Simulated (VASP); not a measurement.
A run of VASP 6.6.1:

INCAR

```
SYSTEM = Ga3Ir2
PREC     = Accurate       ! precision mode
ENCUT    = 600            ! plane-wave cutoff, eV
EDIFF    = 1E-6           ! SCF threshold, eV
ISMEAR   = 0              ! smearing method
SIGMA    = 0.1            ! smearing width, eV
LREAL    = .FALSE.        ! projectors in reciprocal space
LASPH    = .TRUE.         ! aspherical terms in the spheres
NELM     = 80             ! most SCF steps
ALGO     = Fast           ! electronic algorithm
ISIF     = 3              ! what is computed and relaxed
LWAVE    = .FALSE.        ! write WAVECAR
LCHARG   = .FALSE.        ! write CHGCAR
GGA      = PE             ! functional
IBRION   = 2              ! ionic algorithm
NSW      = 90             ! ionic steps
EDIFFG   = -0.04          ! ionic threshold
```

Contents of KPOINTS:

```
regular mesh
0
G
  4 4 4
  0 0 0
```

Contents of POSCAR:

```
Ga3Ir2
1.0
    4.5069662100      0.0000000000      0.0000000000
    0.0000000000      4.5069662100      0.0000000000
    0.0000000000      0.0000000000      4.5069662100
Ga Ir
3 2
Direct
    0.5000000000      0.0000000000      0.0000000000
    0.0000000000      0.5000000000      0.0000000000
    0.0000000000      0.0000000000      0.5000000000
    0.0000000000      0.0000000000      0.0000000000
    0.5000000000      0.5000000000      0.5000000000
```

Potentials or basis: VASP PAW PBE potentials, release 64 (Ga_d, Ir).

The run is started by

```sh
$ cat potpaw_PBE.64/Ga_d/POTCAR potpaw_PBE.64/Ir/POTCAR > POTCAR
$ mpirun -np 1 vasp_std > vasp.out
```

Hardware: 1 thread of Intel(R) Xeon(R) Platinum 8375C CPU @ 2.90GHz (Ice Lake), with other jobs on the host.

**Question.** How long does it take, and how much memory?

**Answer.** Run time: 3.2 min on 1 thread of Intel(R) Xeon(R) Platinum 8375C CPU @ 2.90GHz (Ice Lake), with other jobs on the host, peak memory 0.23 GiB. Counts: scf iterations 50, k points 10, ion steps 3.
